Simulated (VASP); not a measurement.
**Pd: single point with BLYP**

Pd:

```
Pd
1.0
     4.41283    0.00000    0.00000
    -2.20641    3.82162    0.00000
     0.00000    0.00000    2.61965
Pd
3
Direct
  0.00000 0.00000 0.00000
  0.33333 0.66667 0.50000
  0.66667 0.33333 0.50000
```

This isn't the form of Pd at room conditions, which is fcc.

```yaml
Program: VASP 6.6.1
Task: single point
Functional: BLYP
Potentials_or_basis: VASP PAW PBE potentials, release 64 (Pd)
Cutoff: 520 eV
k_mesh: 9 × 9 × 13
Occupations: fermi-dirac, width 0.1 eV
Spin: no spin polarisation
Dipole_correction: no
Further_INCAR_settings: ALGO = Normal; EDIFF = 1e-06; NBANDS = 22
```

```yaml
Pressure: 23.6 GPa
Band_gap_on_the_k_mesh: zero (bands 15 and 16 overlap by 0.94 eV)
```

Stress tensor (GPa, compression positive):
```
23.48  0.00  0.00
 0.00 23.48  0.00
 0.00  0.00 23.93
```

Levels at points of the mesh, in eV from the Fermi level:
| k point | band 12 | band 13 | band 14 | band 15 | band 16 | band 17 | band 18 | band 19 |
| --- | --- | --- | --- | --- | --- | --- | --- | --- |
| (0.00, 0.00, 0.00) | -1.64 | -1.51 | -1.51 | 0.12 | 0.12 | 7.73 | 7.73 | 7.77 |

Wall time 2.1 min on 1 thread of Intel Xeon 8259CL, on a shared host, peak memory 0.21 GiB.

Caveat: the cell stands under pressure; the PAW data sets were made with another functional, which shifts forces and pressure a little.
